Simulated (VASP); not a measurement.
A run of VASP 6.6.1 is set up as follows.

POSCAR

```
BN
1.0
    2.5080409200      0.0000000000      0.0000000000
   -1.2467107600      2.1762310400      0.0000000000
   -0.6306650800     -1.0881155200      3.0225400000
B N
1 1
Direct
    0.9796430000      0.9834990000      0.0018060000
    0.6685060000      0.3323850000      0.9849990000
```

INCAR.step1

```
SYSTEM = BN
  ALGO = Normal
  EDIFF = 1E-8
  ENCUT = 500
  GGA = PS
  ISMEAR = 0
  LASPH = .True.
  LCHARG = .False.
  LREAL = .False.
  LWAVE = .True.
  NELM = 80
  PREC = Accurate
  SIGMA = 0.01
```

Contents of INCAR.step2:

```
SYSTEM = BN
  ALGO = Exact
  EDIFF = 1E-8
  ENCUT = 500
  GGA = PS
  ISMEAR = 0
  ISTART = 1
  LASPH = .True.
  LCHARG = .False.
  LOPTICS = .True.
  LREAL = .False.
  LWAVE = .True.
  NBANDS = 64
  NELM = 1
  PREC = Accurate
  SIGMA = 0.01
```

Contents of INCAR.step3:

```
SYSTEM = BN
  ALGO = EVGW0
  EDIFF = 1E-8
  ENCUT = 500
  ENCUTGW = 120.0
  GGA = PS
  ISMEAR = 0
  ISTART = 1
  LASPH = .True.
  LCHARG = .False.
  LREAL = .False.
  LWAVE = .False.
  NBANDS = 64
  NBANDSGW = 12
  NELMGW = 1
  NOMEGA = 48
  PREC = Accurate
  PRECFOCK = Fast
  SIGMA = 0.01
```

The input KPOINTS:

```
k-points
0
Gamma
  6 6 4
  0 0 0
```

Potentials or basis: VASP PAW PBE potentials, release 64 (B_GW, N_GW).

Run with:

```sh
$ cat potpaw_PBE.64/B_GW/POTCAR potpaw_PBE.64/N_GW/POTCAR > POTCAR
$ cp INCAR.step1 INCAR
$ mpirun -np 1 vasp_std > vasp.out
$ cp INCAR.step2 INCAR
$ mpirun -np 1 vasp_std > vasp.out
$ cp INCAR.step3 INCAR
$ mpirun -np 1 vasp_std > vasp.out
```

Problem. What does it give for the quasiparticle gap?

Solution. 4.19 eV.

Problem. What does it give for the least direct quasiparticle gap?

Solution. 5.98 eV.

Problem. Predict the band gap on the k mesh, mean-field level.

Solution. 2.86 eV, indirect (least direct gap 4.45 eV).

Caveat: the k points lie up to 0.52 Å⁻¹ apart; bands, screening cutoff and mesh are small and nothing is extrapolated, so the quasiparticle values aren't converged. A k mesh can miss the band edges.

The VASP run behind this (2 atoms in its input) took 5.5 min of wall time on one MPI rank of Intel Xeon 6975P-C (Granite Rapids). The host was shared with other jobs, which can slow a run.
